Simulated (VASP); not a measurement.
A run of VASP 6.6.1:

The input INCAR:

```
SYSTEM = Cs4Hg
PREC = Accurate ; ENCUT = 500
EDIFF = 1E-6 ; ISMEAR = 0
SIGMA = 0.1 ; LREAL = .FALSE.
LASPH = .TRUE. ; NELM = 120
ALGO = Normal ; ISIF = 2
LWAVE = .FALSE. ; LCHARG = .FALSE.
GGA = PE ; NBANDS = 32
GGA_COMPAT = .FALSE.
```

KPOINTS

```
regular mesh
0
G
  6 6 6
  0 0 0
```

Contents of POSCAR:

```
Cs4Hg
1.0
   -3.8694420471      3.8694420471      7.6628521127
    3.8694420471     -3.8694420471      7.6628521127
    3.8694420471      3.8694420471     -7.6628521127
Cs Hg
4 1
Direct
    0.7449786448      0.7449786448      0.0000000000
    0.5000000000      0.0000000000      0.5000000000
    0.0000000000      0.5000000000      0.5000000000
    0.2550213552      0.2550213552      0.0000000000
    0.0000000000      0.0000000000      0.0000000000
```

Potentials or basis: VASP PAW PBE potentials, release 64 (Cs_sv, Hg).

Launch:

```sh
$ cat potpaw_PBE.64/Cs_sv/POTCAR potpaw_PBE.64/Hg/POTCAR > POTCAR
$ mpirun -np 1 vasp_std > vasp.out
```

Hardware: 1 thread of Intel Xeon 8259CL (shared host).

Task: Estimate the wall time of this run.

Result: Run time: 10 min on 1 thread of Intel Xeon 8259CL, on a shared host, peak memory 0.89 GiB. Counts: scf iterations 13, k points 30.
